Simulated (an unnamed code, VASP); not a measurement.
One calculation of Si2Mo, two programs

```
Si Mo
1.0
    -1.59512    1.59512    3.91091
     1.59512   -1.59512    3.91091
     1.59512    1.59512   -3.91091
Si Mo
2 1
Direct
  0.33506 0.32540 0.99035
  0.66494 0.65529 0.99035
  0.00000 0.00565 0.00565
```

Change from the starting cell: mode 4 frozen in at -0.031 Å, equal normal strain along x, y and z +0.0000.

Alike in both runs: task single point; functional PBEsol; k mesh 18 × 18 × 18; occupations gaussian, width 0.15 eV; no spin polarisation.

|  | VASP | unnamed code |
| --- | --- | --- |
| version | VASP 6.6.1 | unnamed code |
| potentials or method | VASP PAW PBE potentials, release 64 (Si, Mo_sv) | scalar-relativistic, plane waves, PAW |
| plane-wave cutoff (eV) | 520 | 420 |
| valence electrons in the cell | 22 | 22 |

|  | VASP | unnamed code | unnamed code less VASP |
| --- | --- | --- | --- |
| gap on the k mesh at the Fermi level (eV) | none | none | - |
| pressure (GPa) | 0.5 | 0.2 | -0.34 |
| traceless stress, the component that is largest in VASP (GPa) | 0.10 | 0.10 | -0.001 |
| rms of the force components (eV/Å) | 0.203 | 0.201 | -0.0019 |

VASP's potentials were made for PBE, not for PBEsol, and the unnamed code warns of the same on its side. Atom by atom the forces differ by 0.003 eV/Å (rms over components). A gap of «none» marks a metal or a gap that the smearing closes.

How long it took:

|  | VASP | unnamed code |
| --- | --- | --- |
| wall time | not given | 26 s |
| run on | 1 core | 2 threads |
| processor | Intel Xeon Platinum 8488C (Sapphire Rapids) | Arm Neoverse V1 |
| launch command | `mpirun -np 1 vasp_std > vasp.out` | `dft run input.yaml --threads 2 --pin off --max-ram 4096MiB --backend cpu --events-out ev --progress --plain --runs-dir out` |

Each time is that of a single run on a host shared with other jobs, which can slow it. A time includes anything else that the run computed. The unnamed code was a development build. These times show the scale of the cost.
